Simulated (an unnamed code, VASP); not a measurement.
**One calculation of SnO, two programs**

```
Sn O
1.0
     3.35500    0.00000    0.00000
     0.00000    5.67410    0.00000
     0.00000    0.00000    4.22197
Sn O
2 2
Direct
  0.00000 0.23191 0.51314
  0.50000 0.76809 0.01314
  0.00000 0.89125 0.73686
  0.50000 0.10875 0.23686
```

Alike in both runs: task single point; functional PBEsol; k mesh 8 × 6 × 6; occupations gaussian, width 0.05 eV; no spin polarisation.

|  | VASP | unnamed code |
| --- | --- | --- |
| version | VASP 6.6.1 | unnamed code |
| potentials or method | VASP PAW PBE potentials, release 64 (Sn_d, O_h) | scalar-relativistic, plane waves, PAW |
| plane-wave cutoff (eV) | 1340 | 420 |
| valence electrons in the cell | 40 | 40 |

```tsv
	VASP	unnamed code	unnamed code less VASP
gap on the k mesh at the Fermi level (eV)	1.33	1.34	+0.008
least direct gap on the mesh (eV)	1.97	1.98	+0.009
pressure (GPa)	-2.9	-3.1	-0.16
traceless stress, the component that is largest in VASP (GPa)	-0.64	-0.65	-0.011
rms of the force components (eV/Å)	0.159	0.188	+0.0283
```

VASP's potentials were made for PBE, not for PBEsol. Atom by atom the forces differ by 0.030 eV/Å (rms over components).

Time and hardware:

- unnamed code: 5.1 s of wall time on 2 threads of an Arm Neoverse V2, started by `dft run input.yaml --threads 2 --pin off --max-ram 5120MiB --backend cpu --events-out ev --progress --plain --runs-dir out`.

Each run was timed once on a shared host, so it is rough. A run may also have computed things that aren't shown. The unnamed code was a development build. These times show the scale of the cost.
